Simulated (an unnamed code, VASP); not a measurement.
One calculation of Cr, two programs

The input INCAR:

```
SYSTEM = Cr
ALGO     = Normal         ! electronic algorithm
EDIFF    = 1E-6           ! SCF threshold, eV
ENCUT    = 500            ! plane-wave cutoff, eV
GGA      = PE             ! functional
GGA_COMPAT= .False.      
ISIF     = 2              ! what is computed and relaxed
ISMEAR   = 0              ! smearing method
LASPH    = .True.         ! aspherical terms in the spheres
LCHARG   = .False.        ! write CHGCAR
LREAL    = .False.        ! projectors in reciprocal space
LWAVE    = .False.        ! write WAVECAR
NBANDS   = 12             ! bands
NELM     = 120            ! most SCF steps
PREC     = Accurate       ! precision mode
SIGMA    = 0.1            ! smearing width, eV
```

The input KPOINTS:

```
k-points
0
Gamma
  20 20 20
  0 0 0
```

The input POSCAR:

```
Cr
1.0
   -1.4239150081      1.4239150081      1.4239150081
    1.4239150081     -1.4239150081      1.4239150081
    1.4239150081      1.4239150081     -1.4239150081
Cr
1
Direct
    0.0000000000      0.0000000000      0.0000000000
```

Input for the unnamed code:

```yaml
crystal:
  lattice:
    - [-1.4239150081, 1.4239150081, 1.4239150081]
    - [1.4239150081, -1.4239150081, 1.4239150081]
    - [1.4239150081, 1.4239150081, -1.4239150081]
  atoms:
    - { symbol: Cr, position: [0.0, 0.0, 0.0] }
basis:
  ecutwfc: 420
kpoints:
  mp_grid: { grid: [20, 20, 20] }
  band_path:
    path:
      - [0.0, 0.0, 0.0]
      - [0.5, -0.5, 0.5]
      - [0.0, 0.0, 0.5]
      - [0.25, 0.25, 0.25]
    npoints: 1
hamiltonian:
  xc: pbe
scf:
  occupations: { method: gaussian, width: 0.1 }
  n_extra_bands: 4
output:
  forces: true
  stress: true
  eigenvalues: true
  write_density: true
  write_potential: true
  elf: true
  volumetric_format: npy
```

Alike in both runs: task single point; functional PBE; k mesh 20 × 20 × 20; occupations gaussian, width 0.1 eV; no spin polarisation.

|  | VASP | unnamed code |
| --- | --- | --- |
| version | VASP 6.6.1 | unnamed code |
| potentials or method | VASP PAW PBE potentials, release 64 (Cr_pv) | scalar-relativistic, plane waves, PAW |
| plane-wave cutoff (eV) | 500 | 420 |
| valence electrons in the cell | 12 | 14 |

The unnamed code gave:

```
gap on the k mesh at the Fermi level (eV) : none
pressure (GPa)                            : 0.0
```

Problem. Which values does VASP return?

Solution. gap on the k mesh at the Fermi level (eV): none; pressure (GPa): -1.3.

A gap of «none» marks a metal or a gap that the smearing closes. VASP's potentials hold 12 valence electrons a cell and the unnamed code's 14, so a difference there can come from the potentials and not from the codes.

How long it took:

- unnamed code: 5 s of wall time on 1 thread of an Arm Neoverse N1, started by `dft run input.yaml --threads 1 --pin off --max-ram 2560MiB --backend cpu --events-out ev --progress --plain --runs-dir out`.

Each time is that of a single run on a host shared with other jobs, which can slow it. A time includes anything else that the run computed. The unnamed code was a development build.
